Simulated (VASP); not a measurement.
Wanted: the native input for a VASP 6.6.1 run.

```yaml
Task: single point
Functional: PBE
Potentials_or_basis: VASP PAW PBE potentials, release 64 (Pa, S)
Cutoff: 520 eV
k_mesh: 4 × 4 × 4
Occupations: gaussian, width 0.05 eV
Spin: collinear spin
Starting_moments: "[2.0, 0.0] μB"
Hubbard_terms: Pa f U = 3.0 eV
Dipole_correction: no
Further_INCAR_settings: ALGO = Normal; EDIFF = 1e-07; NBANDS = 20
```

The structure of PaS lies in POSCAR:

```
PaS
1.0
    0.0000000000      3.1272486003      3.1272486003
    3.1272486003      0.0000000000      3.1272486003
    3.1272486003      3.1272486003      0.0000000000
Pa S
1 1
Direct
    0.0000000000      0.0000000000      0.0000000000
    0.2500000000      0.2500000000      0.2500000000
```

The input as run:

INCAR

```
PREC = Accurate ; ENCUT = 520
EDIFF = 1E-7 ; ISMEAR = 0
SIGMA = 0.05 ; LREAL = F
LASPH = T ; NELM = 150
ALGO = Normal ; ISIF = 2
LWAVE = F ; LCHARG = T
ISPIN = 2 ; MAGMOM = 2 0
LORBIT = 11 ; LMAXMIX = 6
LDAU = T ; LDAUTYPE = 2
LDAUL = 3 -1 ; LDAUU = 3 0
LDAUJ = 0 0 ; LDAUPRINT = 1
GGA = PE ; LELF = T
LVHAR = T ; NBANDS = 20
```

KPOINTS

```
regular mesh
0
Gamma
  4 4 4
```

Potentials or basis: VASP PAW PBE potentials, release 64 (Pa, S).

Run with:

```console
$ cat potpaw_PBE.64/Pa/POTCAR potpaw_PBE.64/S/POTCAR > POTCAR
$ mpirun -np 1 vasp_std > vasp.out
```

It gave:

```yaml
Pressure: -1.5 GPa
Net_moment: 0.81 μB per cell
Site_moments: Pa +0.87; S -0.05 μB
Valence_electrons_inside_the_program's_atomic_spheres: Pa 10.44; S 3.77
```

Caveat: the k points lie up to 0.43 Å⁻¹ apart.

Wall time 35 s on 1 thread of Intel(R) Xeon(R) Platinum 8559C (Emerald Rapids) (shared host), peak memory 0.25 GiB.
